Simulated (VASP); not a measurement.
Here is a VASP 6.6.1 calculation.

INCAR

```
SYSTEM = Ag
PREC = Accurate
ENCUT = 500
EDIFF = 1E-6
ISMEAR = 0
SIGMA = 0.05
LREAL = .False.
LASPH = .True.
NELM = 120
ALGO = Normal
ISIF = 2
LWAVE = .False.
LCHARG = .False.
GGA = PS
NBANDS = 12
GGA_COMPAT = .False.
```

KPOINTS

```
regular mesh
0
Gamma
  18 18 18
  0 0 0
```

POSCAR

```
Ag
1.0
    0.0000000000      2.0271093284      2.0271093284
    2.0271093284      0.0000000000      2.0271093284
    2.0271093284      2.0271093284      0.0000000000
Ag
1
Direct
    0.0000000000      0.0000000000      0.0000000000
```

Potentials or basis: VASP PAW PBE potentials, release 64 (Ag).

The run is started by

```sh
$ cat potpaw_PBE.64/Ag/POTCAR > POTCAR
$ mpirun -np 1 vasp_std > vasp.out
```

Problem. Estimate the band gap on the k mesh.

Solution. Zero (an odd number of electrons rules out a gap without spin polarisation).

Problem. What does it give for the pressure?

Solution. -0.2 GPa.

Caveat: the PAW data sets were made with another functional, which shifts forces and pressure a little.

Run time: the PBEsol single point behind this needed 25 s (wall time) on one MPI rank of Intel Xeon 8481C. The host was shared with other jobs.
